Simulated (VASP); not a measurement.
# TeMo2 (I4/mmm) in VASP: further runs

Runs on TeMo2. Level: PBE. Tasks: single point.

All numbers are computed with VASP 6.6.1; they aren't measurements. Logs are shortened: lines on timing, memory, paths and dates and some standing lists are left out, and cuts for length are marked.

## (1) The cell of the first run

Symmetry: I4/mmm, No. 139, tetragonal system. The conventional cell has a = 3.722 Å, b = 3.722 Å, c = 8.875 Å, α = 90.00°, β = 90.00°, γ = 90.00°. Within 3.8 Å of Te (site symmetry 4/mmm) lie 8 Mo at 2.90 Å and 4 Te at 3.72 Å. Mo (site symmetry -4m2) has 4 Mo at 2.63 Å and 4 Te at 2.90 Å within 3.5 Å.

The cell was built from a structure type or drawn by symmetry, and may not be a known phase.

## (2) Single point, PBE

INCAR

```
PREC = Accurate
ENCUT = 500
EDIFF = 1E-6
ISMEAR = 0
SIGMA = 0.2
LREAL = F
LASPH = T
NELM = 120
ALGO = Normal
ISIF = 2
LWAVE = F
LCHARG = F
GGA = PE
NBANDS = 24
GGA_COMPAT = F
```

KPOINTS

```
regular mesh
0
Gamma
  6 6 6
```

POSCAR

```
TeMo2
1.0
   -1.8608808645      1.8608808645      4.4372541530
    1.8608808645     -1.8608808645      4.4372541530
    1.8608808645      1.8608808645     -4.4372541530
Te Mo
1 2
Direct
    0.0000000000      0.0000000000      0.0000000000
    0.7500000000      0.2500000000      0.5000000000
    0.2500000000      0.7500000000      0.5000000000
```

Potentials or basis: VASP PAW PBE potentials, release 64 (Te, Mo_sv).

Started as:

```bash
$ cat potpaw_PBE.64/Te/POTCAR potpaw_PBE.64/Mo_sv/POTCAR > POTCAR
$ mpirun -np 1 vasp_std > vasp.out
```

OUTCAR:

```text
PREC = Accurate
   ENCUT = 500
   EDIFF = 1E-6
   ISMEAR = 0
   LREAL = F
   LASPH = T
   NELM = 120
   ISIF = 2
   GGA = PE

 ion  position               nearest neighbor table
   1  0.000  0.000  0.000-   2 2.90   3 2.90   2 2.90   3 2.90   2 2.90   3 2.90   2 2.90   3 2.90

   2  0.750  0.250  0.500-   3 2.63   3 2.63   3 2.63   3 2.63   1 2.90   1 2.90   1 2.90   1 2.90

   3  0.250  0.750  0.500-   2 2.63   2 2.63   2 2.63   2 2.63   1 2.90   1 2.90   1 2.90   1 2.90

  LATTYP: Found a body centered tetragonal cell.
 ALAT       =     3.7217617290
 C/A-ratio  =     2.3844912577

  Lattice vectors:

 A1 = (  -1.8608808645,   1.8608808645,   4.4372541530)
 A2 = (   1.8608808645,  -1.8608808645,   4.4372541530)
 A3 = (   1.8608808645,   1.8608808645,  -4.4372541530)

Analysis of symmetry for initial positions (statically):
=====================================================================
 Subroutine PRICEL returns:
 Original cell was already a primitive cell.

 Routine SETGRP: Setting up the symmetry group for a
 body centered tetragonal supercell.

 Subroutine GETGRP returns: Found 16 space group operations
 (whereof 16 operations were pure point group operations)
 out of a pool of 16 trial point group operations.

The static configuration has the point symmetry D_4h.

Analysis of symmetry for dynamics (positions and initial velocities):
=====================================================================
 Subroutine PRICEL returns:
 Original cell was already a primitive cell.

 Routine SETGRP: Setting up the symmetry group for a
 body centered tetragonal supercell.

 Subroutine GETGRP returns: Found 16 space group operations
 (whereof 16 operations were pure point group operations)
 out of a pool of 16 trial point group operations.

The dynamic configuration has the point symmetry D_4h.

 Subroutine INISYM returns: Found 16 space group operations
 (whereof 16 operations are pure point group operations),
 and found     1 'primitive' translations

----------------------------------------------------------------------------------------

                                     Primitive cell

  volume of cell :      61.4627

  direct lattice vectors                    reciprocal lattice vectors
[... 84 lines left out ...]
   LNONCOLLINEAR =      F non collinear calculations
   LSORBIT =      F    spin-orbit coupling
   LASPH  =      T    aspherical Exc in radial PAW
   ENCUT  =  500.0 eV  36.75 Ry    6.06 a.u.   9.41  9.41  9.41*2*pi/ulx,y,z
   NELM   =    120;   NELMIN=  2; NELMDL= -5     # of ELM steps
   EDIFF  = 0.1E-05   stopping-criterion for ELM
   LREAL  =      F    real-space projection
   EDIFFG = 0.1E-04   stopping-criterion for IOM
   NSW    =      0    number of steps for IOM
   IBRION =     -1    ionic relax: 0-MD 1-quasi-New 2-CG
   NFREE  =      0    steps in history (QN), initial steepest desc. (CG)
   ISIF   =      2    stress and relaxation
   ISYM   =      2    0-nonsym 1-usesym 2-fastsym
   POTIM  = 0.5000    time-step for ionic-motion
   TEBEG  =    0.0;   TEEND  =   0.0 temperature during run
   PSTRESS=    0.0 pullay stress
   NELECT =      34.0000    total number of electrons
   NUPDOWN=      -1.0000    fix difference up-down
   EMIN   =  10.00;   EMAX   =-10.00  energy-range for DOS
   EFERMI =   0.00;   METHOD = LEGACY
   ISMEAR =     0;   SIGMA  =   0.20  broadening in eV -4-tet -1-fermi 0-gaus
   EFERMI_NEDOS =   21; number of points for ismear=-14 and -15
   IALGO  =     38    algorithm
   IMIX   =      4    mixing-type and parameters
     AMIX     =   0.40;   BMIX     =  1.00
     AMIX_MAG =   1.60;   BMIX_MAG =  1.00
  volume/ion in A,a.u.               =      20.49       138.26
  Fermi-wavevector in a.u.,A,eV,Ry     =   1.343891  2.539585 24.572701  1.806043
  Thomas-Fermi vector in A             =   2.471928
   LORBIT       =      0    0 simple, 1 ext, 2 COOP (PROOUT), +10 PAW based schemes
   GGA     = PE    functional components
   LHFCALC =     F    Hartree Fock is set to
   AEXX    =    0.0000 exact exchange contribution
   IVDW    =     0    specifies the selected vdW correction
   LEPSILON=     F    determine dielectric tensor
   LRPA    =     F    only Hartree local field effects (RPA)
 non-spin polarized calculation
 Gauss-broadening in eV      SIGMA  =   0.20
  energy-cutoff  :      500.00
  volume of cell :       61.46
 maximum number of plane-waves:      1581
 NGX is ok and might be reduce to    40
   NGX = 19   NGY = 19   NGZ = 19

 number of electron      34.0000001 magnetization

 Free energy of the ion-electron system (eV)
  ---------------------------------------------------
  ext. energy  EPLUGINS =         0.00000000
  ---------------------------------------------------
  free energy    TOTEN  =       -22.90325766 eV

  energy without entropy =      -22.82654780  energy(sigma->0) =      -22.86490273

 E-fermi :  10.2235     XC(G=0): -11.5652

 val. band max:       10.1971348272   @ k =   0.3333   0.1667   0.1667
 cond. band min:      10.2471351815   @ k =   0.3333  -0.0000   0.0000
 fundamental gap:      0.0500003543
 Fermi energy:        10.2234950733

 k-point     1 :       0.0000    0.0000    0.0000
  band No.  band energies     occupation
      1     -50.8662      2.00000
      2     -50.5284      2.00000
      3     -25.3614      2.00000
      4     -25.3614      2.00000
      5     -25.0509      2.00000
      6     -24.7340      2.00000
[... 637 lines left out ...]
     23      14.4827      0.00000
     24      16.1888      0.00000

 [... further k-points ...]

------------------------ aborting loop because EDIFF is reached ----------------------------------------

  FORCE on cell =-STRESS in cart. coord.  units (eV):
  Direction    XX          YY          ZZ          XY          YZ          ZX
  --------------------------------------------------------------------------------------
  -------------------------------------------------------------------------------------
  Total        0.1180788      0.1180788      0.0551153      0.0000000     -0.0000000      0.0000000
  in kB        3.0780168      3.0780168      1.4367178      0.0000000     -0.0000000      0.0000000
  external PRESSURE =       2.5309171 kB  Pullay stress =       0.0000000 kB

 VOLUME and BASIS-vectors are now :
 -----------------------------------------------------------------------------
  energy-cutoff  :      500.00
  volume of cell :       61.46
      direct lattice vectors                 reciprocal lattice vectors
    -1.860880864  1.860880864  4.437254153     0.000000000  0.268689957  0.112682299
     1.860880864 -1.860880864  4.437254153     0.268689957  0.000000000  0.112682299
     1.860880864  1.860880864 -4.437254153     0.268689957  0.268689957  0.000000000

 POSITION                                       TOTAL-FORCE (eV/Angst)
 -----------------------------------------------------------------------------------
      0.00000      0.00000      0.00000        -0.000000      0.000000     -0.000000
      0.00000      1.86088      2.21863         0.000000      0.000000      0.000000
      1.86088      0.00000      2.21863        -0.000000     -0.000000     -0.000000
 -----------------------------------------------------------------------------------
    total drift:                                0.000000      0.000000     -0.000000

  FREE ENERGIE OF THE ION-ELECTRON SYSTEM (eV)
  ---------------------------------------------------
  free  energy   TOTEN  =       -22.9032576574 eV

  energy  without entropy=      -22.8265478039  energy(sigma->0) =      -22.86490273
```

Run time: 40 s. Hardware: 1 thread of AMD EPYC 9R45 (Zen 5), shared host; peak memory 0.21 GiB.

What came out:

- Free energy: -22.9033 eV
- Pressure: 0.3 GPa
- Band gap on the k mesh: zero (bands 17 and 18 overlap by 1.84 eV)

Caveat: spin-orbit coupling is left out, which moves the levels of the heavy elements.

## (3) Single point, PBE

This run uses another cell than the first one, of 17.56 Å³/atom.

INCAR

```
PREC     = Accurate       # precision mode
ENCUT    = 500            # plane-wave cutoff, eV
EDIFF    = 1E-6           # SCF threshold, eV
ISMEAR   = 0              # smearing method
SIGMA    = 0.2            # smearing width, eV
LREAL    = False          # projectors in reciprocal space
LASPH    = True           # aspherical terms in the spheres
NELM     = 120            # most SCF steps
ALGO     = Normal         # electronic algorithm
ISIF     = 2              # what is computed and relaxed
LWAVE    = False          # write WAVECAR
LCHARG   = False          # write CHGCAR
GGA      = PE             # functional
NBANDS   = 24             # bands
GGA_COMPAT= False
```

KPOINTS

```
Automatic mesh
0
Gamma
  7 7 7
```

POSCAR

```
TeMo2
1.0
   -1.6112694790      1.6112694790      5.0742364594
    1.6112694790     -1.6112694790      5.0742364594
    1.6112694790      1.6112694790     -5.0742364594
Te Mo
1 2
Direct
    0.0000000000      0.0000000000      0.0000000000
    0.3293260815      0.3293260815      0.0000000000
    0.6706739185      0.6706739185      0.0000000000
```

Potentials or basis: VASP PAW PBE potentials, release 64 (Te, Mo_sv).

Started as:

```bash
$ cat potpaw_PBE.64/Te/POTCAR potpaw_PBE.64/Mo_sv/POTCAR > POTCAR
$ mpirun -np 1 vasp_std > vasp.out
```

Wall time 81 s (1 thread of AMD EPYC 9R45 (Zen 5), shared host); peak memory 0.23 GiB.

The run converged. Its results:

```
Free energy            : -23.8346 eV
Pressure               : 0.5 GPa
Largest force          : 0.020 eV/Å
Band gap on the k mesh : zero (bands 17 and 18 overlap by 1.49 eV)
```

Forces in eV/Å, atoms in the order of the input:
```
Te   0.000  0.000  0.000
Mo   0.000  0.000 -0.020
Mo   0.000  0.000  0.020
```

Stress tensor (GPa, compression positive):
```
 0.84  0.00  0.00
 0.00  0.84  0.00
 0.00  0.00 -0.23
```

Levels at points of the mesh, in eV from the Fermi level:
```tsv
k point	band 14	band 15	band 16	band 17	band 18	band 19	band 20	band 21
(0.00, 0.00, 0.00)	-1.95	-1.23	-0.52	-0.52	-0.07	-0.01	1.04	2.28
```

Caveat: spin-orbit coupling is left out, which moves the levels of the heavy elements.
